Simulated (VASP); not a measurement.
# LaH (P-3m1) in VASP: further runs

Runs on LaH. Level: PBE. Tasks: single point, relaxation of cell and atoms.

All numbers are computed with VASP 6.6.1; they aren't measurements. Logs are shortened: lines on timing, memory, paths and dates and some standing lists are left out, and cuts for length are marked.

## 1. The cell of the first run

The structure is trigonal, space group P-3m1 (No. 164). Conventional cell: a = 4.045 Å, b = 4.045 Å, c = 6.245 Å, α = 90.00°, β = 90.00°, γ = 120.00°. Within 3.1 Å of La (site symmetry 3m) lie 4 H at 2.38 to 2.46 Å. H (site symmetry 3m) has 4 La at 2.38 to 2.46 Å and 3 H at 3.08 Å within 3.1 Å.

The cell was generated, and may not be a known phase.

## 2. Single point, PBE

Contents of INCAR:

```
PREC = Accurate
ENCUT = 520
EDIFF = 1E-7
ISMEAR = 0
SIGMA = 0.1
LREAL = F
LASPH = T
NELM = 80
ALGO = Normal
ISIF = 2
LWAVE = F
LCHARG = F
GGA = PE
NBANDS = 20
```

Contents of KPOINTS:

```
Automatic mesh
0
Gamma
  12 12 6
```

Contents of POSCAR:

```
LaH
1.0
    4.0450604703      0.0000000000      0.0000000000
   -2.0225302352      3.5031251271      0.0000000000
    0.0000000000      0.0000000000      6.2447274396
La H
2 2
Direct
    0.6666666667      0.3333333333      0.7337644960
    0.3333333333      0.6666666667      0.2662355040
    0.6666666667      0.3333333333      0.3395552307
    0.3333333333      0.6666666667      0.6604447693
```

Potentials or basis: VASP PAW PBE potentials, release 64 (La, H).

Command:

```bash
$ cat potpaw_PBE.64/La/POTCAR potpaw_PBE.64/H/POTCAR > POTCAR
$ mpirun -np 1 vasp_std > vasp.out
```

OUTCAR:

```text
PREC = Accurate
   ENCUT = 520
   EDIFF = 1E-7
   ISMEAR = 0
   LREAL = F
   LASPH = T
   NELM = 80
   ISIF = 2
   GGA = PE

 ion  position               nearest neighbor table
   1  0.667  0.333  0.734-
   2  0.333  0.667  0.266-
   3  0.667  0.333  0.340-
   4  0.333  0.667  0.660-

  LATTYP: Found a hexagonal cell.
 ALAT       =     4.0450604703
 C/A-ratio  =     1.5437908742

  Lattice vectors:

 A1 = (   4.0450604703,   0.0000000000,   0.0000000000)
 A2 = (  -2.0225302352,   3.5031251271,   0.0000000000)
 A3 = (   0.0000000000,   0.0000000000,   6.2447274396)

Analysis of symmetry for initial positions (statically):
=====================================================================
 Subroutine PRICEL returns:
 Original cell was already a primitive cell.

 Routine SETGRP: Setting up the symmetry group for a
 hexagonal supercell.

 Subroutine GETGRP returns: Found 12 space group operations
 (whereof 12 operations were pure point group operations)
 out of a pool of 24 trial point group operations.

The static configuration has the point symmetry D_3d.

Analysis of symmetry for dynamics (positions and initial velocities):
=====================================================================
 Subroutine PRICEL returns:
 Original cell was already a primitive cell.

 Routine SETGRP: Setting up the symmetry group for a
 hexagonal supercell.

 Subroutine GETGRP returns: Found 12 space group operations
 (whereof 12 operations were pure point group operations)
 out of a pool of 24 trial point group operations.

The dynamic configuration has the point symmetry D_3d.

 Subroutine INISYM returns: Found 12 space group operations
 (whereof 12 operations are pure point group operations),
 and found     1 'primitive' translations

----------------------------------------------------------------------------------------

                                     Primitive cell

  volume of cell :      88.4900

  direct lattice vectors                    reciprocal lattice vectors
     4.045060470  0.000000000  0.000000000     0.247215093  0.142729700  0.000000000
    -2.022530235  3.503125127  0.000000000     0.000000000  0.285459401  0.000000000
     0.000000000  0.000000000  6.244727440     0.000000000  0.000000000  0.160135092

  length of vectors
     4.045060470  4.045060470  6.244727440     0.285459401  0.285459401  0.160135092

  position of ions in fractional coordinates (direct lattice)
     0.666666667  0.333333333  0.733764496
     0.333333333  0.666666667  0.266235504
     0.666666667  0.333333333  0.339555231
     0.333333333  0.666666667  0.660444769

  ion indices of the primitive-cell ions
   primitive index   ion index
                 1           1
                 2           2
                 3           3
                 4           4

----------------------------------------------------------------------------------------

 KPOINTS: Automatic mesh

Automatic generation of k-mesh.
 Grid dimensions read from file:
 generate k-points for:   12   12    6

 Generating k-lattice:

  Cartesian coordinates                     Fractional coordinates (reciprocal lattice)
     0.020601258  0.011894142  0.000000000     0.083333333  0.000000000  0.000000000
     0.000000000  0.023788283  0.000000000     0.000000000  0.083333333  0.000000000
     0.000000000  0.000000000  0.026689182     0.000000000  0.000000000  0.166666667

  Length of vectors
     0.023788283  0.023788283  0.026689182

  Shift w.r.t. Gamma in fractional coordinates (k-lattice)
     0.000000000  0.000000000  0.000000000

 Subroutine IBZKPT returns following result:
 ===========================================

 Found    100 irreducible k-points:

 Following reciprocal coordinates:
            Coordinates               Weight
  0.000000  0.000000  0.000000      1.000000
  0.083333 -0.000000  0.000000      6.000000
  0.166667 -0.000000  0.000000      6.000000
  0.250000  0.000000  0.000000      6.000000
  0.333333  0.000000  0.000000      6.000000
  0.416667 -0.000000  0.000000      6.000000
[... 16 lines left out ...]
  0.166667 -0.000000  0.166667      6.000000
  0.000000  0.166667  0.166667      6.000000
 [... further k-points ...]
   k-points           NKPTS =    100   k-points in BZ     NKDIM =    100   number of bands    NBANDS=     20
   number of dos      NEDOS =    301   number of ions     NIONS =      4
   total plane-waves  NPLWV =  43200
   dimension x,y,z NGX =    30 NGY =   30 NGZ =   48
   dimension x,y,z NGXF=    60 NGYF=   60 NGZF=   96
   ions per type =               2   2
   NGX,Y,Z   is equivalent  to a cutoff of  12.33, 12.33, 12.78 a.u.
   NGXF,Y,Z  is equivalent  to a cutoff of  24.66, 24.66, 25.56 a.u.
 SYSTEM =  unknown system
   PREC   = accura    normal or accurate (medium, high low for compatibility)
   ISTART =      0    job   : 0-new  1-cont  2-samecut
   ICHARG =      2    charge: 1-file 2-atom 10-const
   ISPIN  =      1    spin polarized calculation?
   LNONCOLLINEAR =      F non collinear calculations
   LSORBIT =      F    spin-orbit coupling
   LASPH  =      T    aspherical Exc in radial PAW
   ENCUT  =  520.0 eV  38.22 Ry    6.18 a.u.   7.52  7.52 11.61*2*pi/ulx,y,z
   NELM   =     80;   NELMIN=  2; NELMDL= -5     # of ELM steps
   EDIFF  = 0.1E-06   stopping-criterion for ELM
   LREAL  =      F    real-space projection
   EDIFFG = 0.1E-05   stopping-criterion for IOM
   NSW    =      0    number of steps for IOM
   IBRION =     -1    ionic relax: 0-MD 1-quasi-New 2-CG
   NFREE  =      0    steps in history (QN), initial steepest desc. (CG)
   ISIF   =      2    stress and relaxation
   ISYM   =      2    0-nonsym 1-usesym 2-fastsym
   POTIM  = 0.5000    time-step for ionic-motion
   TEBEG  =    0.0;   TEEND  =   0.0 temperature during run
   PSTRESS=    0.0 pullay stress
   NELECT =      24.0000    total number of electrons
   NUPDOWN=      -1.0000    fix difference up-down
   EMIN   =  10.00;   EMAX   =-10.00  energy-range for DOS
   EFERMI =   0.00;   METHOD = LEGACY
   ISMEAR =     0;   SIGMA  =   0.10  broadening in eV -4-tet -1-fermi 0-gaus
   EFERMI_NEDOS =   21; number of points for ismear=-14 and -15
   IALGO  =     38    algorithm
   IMIX   =      4    mixing-type and parameters
     AMIX     =   0.40;   BMIX     =  1.00
     AMIX_MAG =   1.60;   BMIX_MAG =  1.00
  volume/ion in A,a.u.               =      22.12       149.29
  Fermi-wavevector in a.u.,A,eV,Ry     =   1.059694  2.002532 15.278685  1.122952
  Thomas-Fermi vector in A             =   2.195049
   LORBIT       =      0    0 simple, 1 ext, 2 COOP (PROOUT), +10 PAW based schemes
   GGA     = PE    functional components
   LHFCALC =     F    Hartree Fock is set to
   AEXX    =    0.0000 exact exchange contribution
   IVDW    =     0    specifies the selected vdW correction
   LEPSILON=     F    determine dielectric tensor
   LRPA    =     F    only Hartree local field effects (RPA)
 non-spin polarized calculation
 Gauss-broadening in eV      SIGMA  =   0.10
  energy-cutoff  :      520.00
  volume of cell :       88.49
 maximum number of plane-waves:      2417
   NGX = 15   NGY = 15   NGZ = 23

 number of electron      24.0000001 magnetization

 Free energy of the ion-electron system (eV)
  ---------------------------------------------------
  ext. energy  EPLUGINS =         0.00000000
  ---------------------------------------------------
  free energy    TOTEN  =       -18.09952781 eV

  energy without entropy =      -18.09362084  energy(sigma->0) =      -18.09657433

 E-fermi :   6.7153     XC(G=0):  -9.1806

 val. band max:        6.6522574240   @ k =   0.3333   0.2500   0.5000
 cond. band min:       6.7157001840   @ k =   0.0833   0.0833   0.1667
 fundamental gap:      0.0634427600
 Fermi energy:         6.7153147309

 k-point     1 :       0.0000    0.0000    0.0000
  band No.  band energies     occupation
      1     -26.5393      2.00000
      2     -26.3980      2.00000
      3     -10.7486      2.00000
      4      -9.9615      2.00000
      5      -9.9615      2.00000
      6      -9.7947      2.00000
[... 12 lines left out ...]
     19       8.1080      0.00000
     20       8.1246      0.00000

 k-point     2 :       0.0833   -0.0000    0.0000
  band No.  band energies     occupation
      1     -26.5335      2.00000
      2     -26.3963      2.00000
      3     -10.7316      2.00000
      4     -10.0112      2.00000
      5      -9.9754      2.00000
      6      -9.8402      2.00000
[... 12 lines left out ...]
     19       8.0762      0.00000
     20       8.1209      0.00000

 k-point     3 :       0.1667   -0.0000    0.0000
  band No.  band energies     occupation
      1     -26.5171      2.00000
      2     -26.3922      2.00000
      3     -10.6842      2.00000
      4     -10.1405      2.00000
      5     -10.0118      2.00000
      6      -9.9586      2.00000
[... 12 lines left out ...]
     19       8.1226      0.00000
     20       8.1848      0.00000

 k-point     4 :       0.2500    0.0000    0.0000
  band No.  band energies     occupation
      1     -26.4934      2.00000
      2     -26.3877      2.00000
      3     -10.6191      2.00000
      4     -10.3077      2.00000
      5     -10.1040      2.00000
      6     -10.0587      2.00000
[... 12 lines left out ...]
     19       8.1794      0.00000
     20       8.2571      0.00000

 k-point     5 :       0.3333    0.0000    0.0000
  band No.  band energies     occupation
      1     -26.4674      2.00000
      2     -26.3855      2.00000
      3     -10.5695      2.00000
      4     -10.4625      2.00000
      5     -10.2147      2.00000
      6     -10.1035      2.00000
[... 12 lines left out ...]
     19       8.1590      0.00000
     20       8.2843      0.00000
[... 353 lines left out ...]
      6      -9.8734      2.00000
[... 12 lines left out ...]
     19       8.1225      0.00000
     20       8.1504      0.00000

 k-point    22 :       0.0000    0.0833    0.1667
  band No.  band energies     occupation
      1     -26.5267      2.00000
      2     -26.4033      2.00000
      3     -10.6828      2.00000
      4     -10.0072      2.00000
      5      -9.9662      2.00000
      6      -9.8652      2.00000
[... 12 lines left out ...]
     19       8.0571      0.00000
     20       8.1404      0.00000

 k-point    23 :       0.1667   -0.0000    0.1667
  band No.  band energies     occupation
      1     -26.5109      2.00000
      2     -26.3986      2.00000
      3     -10.6489      2.00000
      4     -10.1245      2.00000
      5     -10.0022      2.00000
      6      -9.9993      2.00000
[... 12 lines left out ...]
     19       8.1007      0.00000
     20       8.2126      0.00000

 k-point    24 :       0.0000    0.1667    0.1667
  band No.  band energies     occupation
      1     -26.5109      2.00000
      2     -26.3986      2.00000
      3     -10.6473      2.00000
      4     -10.1460      2.00000
      5     -10.0011      2.00000
      6      -9.9722      2.00000
[... 12 lines left out ...]
     19       8.1135      0.00000
     20       8.1542      0.00000

 [... further k-points ...]

------------------------ aborting loop because EDIFF is reached ----------------------------------------

  FORCE on cell =-STRESS in cart. coord.  units (eV):
  Direction    XX          YY          ZZ          XY          YZ          ZX
  --------------------------------------------------------------------------------------
  -------------------------------------------------------------------------------------
  Total       -0.0474508     -0.0474508     -0.0382897      0.0000000      0.0000000      0.0000000
  in kB       -0.8591313     -0.8591313     -0.6932634      0.0000000      0.0000000      0.0000000
  external PRESSURE =      -0.8038420 kB  Pullay stress =       0.0000000 kB

 VOLUME and BASIS-vectors are now :
 -----------------------------------------------------------------------------
  energy-cutoff  :      520.00
  volume of cell :       88.49
      direct lattice vectors                 reciprocal lattice vectors
     4.045060470  0.000000000  0.000000000     0.247215093  0.142729700  0.000000000
    -2.022530235  3.503125127  0.000000000     0.000000000  0.285459401  0.000000000
     0.000000000  0.000000000  6.244727440     0.000000000  0.000000000  0.160135092

 POSITION                                       TOTAL-FORCE (eV/Angst)
 -----------------------------------------------------------------------------------
      2.02253      1.16771      4.58216         0.000000      0.000000     -0.004140
     -0.00000      2.33542      1.66257        -0.000000      0.000000      0.004140
      2.02253      1.16771      2.12043        -0.000000      0.000000      0.002581
     -0.00000      2.33542      4.12430         0.000000      0.000000     -0.002581
 -----------------------------------------------------------------------------------
    total drift:                                0.000000     -0.000000     -0.000000

  FREE ENERGIE OF THE ION-ELECTRON SYSTEM (eV)
  ---------------------------------------------------
  free  energy   TOTEN  =       -18.0995278082 eV

  energy  without entropy=      -18.0936208436  energy(sigma->0) =      -18.09657433
```

It took 100 s on 1 thread of Intel Xeon 6975P-C (Granite Rapids), shared host; peak memory 0.33 GiB.

Results:

| Property | Result |
| --- | --- |
| Free energy | -18.0995 eV |
| Pressure | -0.1 GPa |
| Largest force | 0.004 eV/Å |
| Band gap on the k mesh | zero (bands 12 and 13 overlap by 1.23 eV) |

Forces on the atoms (eV/Å):
```
La   0.000  0.000 -0.004
La   0.000  0.000  0.004
H    0.000  0.000  0.003
H    0.000  0.000 -0.003
```

Levels at points of the mesh, in eV from the Fermi level:
| k point | band 10 | band 11 | band 12 | band 13 | band 14 | band 15 |
| --- | --- | --- | --- | --- | --- | --- |
| (0.00, 0.00, 0.00) | -5.35 | 0.19 | 0.67 | 0.67 | 0.93 | 0.93 |
| (0.50, 0.00, 0.00) | -4.58 | -1.19 | -0.18 | 0.59 | 0.64 | 1.14 |
| (0.00, 0.00, 0.50) | -5.23 | -0.93 | 0.56 | 0.66 | 0.66 | 0.68 |
| (0.50, 0.00, 0.50) | -4.40 | -1.66 | -0.63 | 0.37 | 0.86 | 1.10 |

Caveat: spin-orbit coupling is left out, which moves the levels of the heavy elements.

(Continued in part 2 of 2.)

The gap in the log of VASP goes by the Fermi energy; the results here count the filled bands.